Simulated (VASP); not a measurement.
Input of a VASP 6.6.1 run:

INCAR

```
PREC = Accurate
ENCUT = 520
EDIFF = 1E-8
ISMEAR = -1
SIGMA = 0.05
LREAL = False
LASPH = True
NELM = 100
ALGO = Normal
ISIF = 2
LWAVE = False
LCHARG = False
GGA = PE
LEFG = True
NBANDS = 18
```

KPOINTS

```
Automatic mesh
0
Gamma
  13 13 9
```

Contents of POSCAR:

```
P
1.0
    1.6550000000     -5.2500000000      0.0000000000
    1.6550000000      5.2500000000      0.0000000000
    0.0000000000      0.0000000000      4.3800000000
P
4
Direct
    0.0980000000      0.9020000000      0.9100000000
    0.5980000000      0.4020000000      0.5900000000
    0.9020000000      0.0980000000      0.0900000000
    0.4020000000      0.5980000000      0.4100000000
```

Potentials or basis: VASP PAW PBE potentials, release 64 (P).

Launch:

```bash
$ cat potpaw_PBE.64/P/POTCAR > POTCAR
$ mpirun -np 1 vasp_std > vasp.out
```

(1) Predict the band gap on the k mesh.

(2) Predict the pressure.

## Answers

(1) 0.10 eV (least direct gap 0.11 eV).

(2) 5.9 GPa.

Caveat: the cell stands under pressure; without QUAD_EFG the Cq values of the log hold for a quadrupole moment of 1 mb, not for the nuclei.

Timing: the VASP run behind this (4 atoms in its input) took 9.7 min (wall time) on one MPI rank of Intel Xeon (Emerald Rapids). The host was shared with other jobs.
